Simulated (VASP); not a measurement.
**Cr: relaxation of cell and atoms with PBE**

Crystal: Cr.

```xyz
8
Lattice="4.5405 0.0000 0.0000 0.0000 4.5405 0.0000 0.0000 0.0000 4.5405" Properties=species:S:1:pos:R:3 pbc="T T T"
Cr    2.2703    2.2703    2.2703
Cr    0.0000    0.0000    0.0000
Cr    1.1351    0.0000    2.2703
Cr    2.2703    1.1351    0.0000
Cr    2.2703    3.4054    0.0000
Cr    3.4054    0.0000    2.2703
Cr    0.0000    2.2703    3.4054
Cr    0.0000    2.2703    1.1351
```

* Program: VASP 6.6.1
* Task: relaxation of cell and atoms
* Functional: PBE
* Potentials or basis: VASP PAW PBE potentials, release 64 (Cr_pv)
* Cutoff: 600 eV
* k mesh: 8 × 8 × 8
* Occupations: gaussian, width 0.1 eV
* Spin: no spin polarisation
* Dipole correction: no
* Further INCAR settings: ALGO = Fast; EDIFF = 1e-06; IBRION = 2; EDIFFG = -0.01; NSW = 100; ISIF = 3

```
Relaxed volume                        : 11.69 Å³/atom
Relaxed cell                          : a = 4.538 Å, b = 4.538 Å, c = 4.538 Å, α = 90.00°, β = 90.00°, γ = 90.00°
Space group after relaxing (to 0.1 Å) : Pm-3n (No. 223)
Energy gained by relaxing             : 0.0 meV/atom
Ionic steps                           : 3
Pressure after relaxing               : 0.0 GPa
Band gap on the k mesh                : zero (bands 48 and 49 overlap by 0.50 eV)
```

The path:
| step | energy change (eV) | largest force (eV/Å) | pressure (GPa) | volume (Å³) |
| --- | --- | --- | --- | --- |
| 1 | 0.0000 | 0.0000 | -0.40 | 93.61 |
| 2 | 0.0005 | 0.0000 | 0.70 | 93.21 |
| 3 | -0.0001 | 0.0000 | 0.05 | 93.48 |

Final structure:
```
Cr
1.0
     4.53849    0.00000    0.00000
     0.00000    4.53849    0.00000
     0.00000    0.00000    4.53849
Cr
8
Direct
  0.50000 0.50000 0.50000
  0.00000 0.00000 0.00000
  0.25000 0.00000 0.50000
  0.50000 0.25000 0.00000
  0.50000 0.75000 0.00000
  0.75000 0.00000 0.50000
  0.00000 0.50000 0.75000
  0.00000 0.50000 0.25000
```

Levels at points of the mesh, in eV from the Fermi level:
| k point | band 44 | band 45 | band 46 | band 47 | band 48 | band 49 | band 50 | band 51 | band 52 | band 53 |
| --- | --- | --- | --- | --- | --- | --- | --- | --- | --- | --- |
| (0.00, 0.00, 0.00) | -1.36 | -1.06 | -1.06 | -0.31 | -0.31 | -0.31 | 0.82 | 0.82 | 0.82 | 0.87 |
| (0.50, 0.00, 0.00) | -0.90 | -0.78 | -0.78 | -0.63 | -0.63 | 0.33 | 0.33 | 0.37 | 0.37 | 0.61 |
| (0.50, 0.50, 0.00) | -1.13 | -0.80 | -0.53 | -0.53 | 0.07 | 0.07 | 0.08 | 0.24 | 0.63 | 0.94 |
| (0.50, 0.50, 0.50) | -0.96 | -0.96 | -0.96 | -0.96 | -0.96 | 0.71 | 0.71 | 0.71 | 0.71 | 0.71 |

Wall time 4.4 min on 1 thread of Intel(R) Xeon(R) 6975P-C (Granite Rapids), on a shared host, peak memory 0.3 GiB.

Caveat: the run has no spin polarisation. Spin polarisation is off, so any magnetic state and its effect on volume and gap are missing.
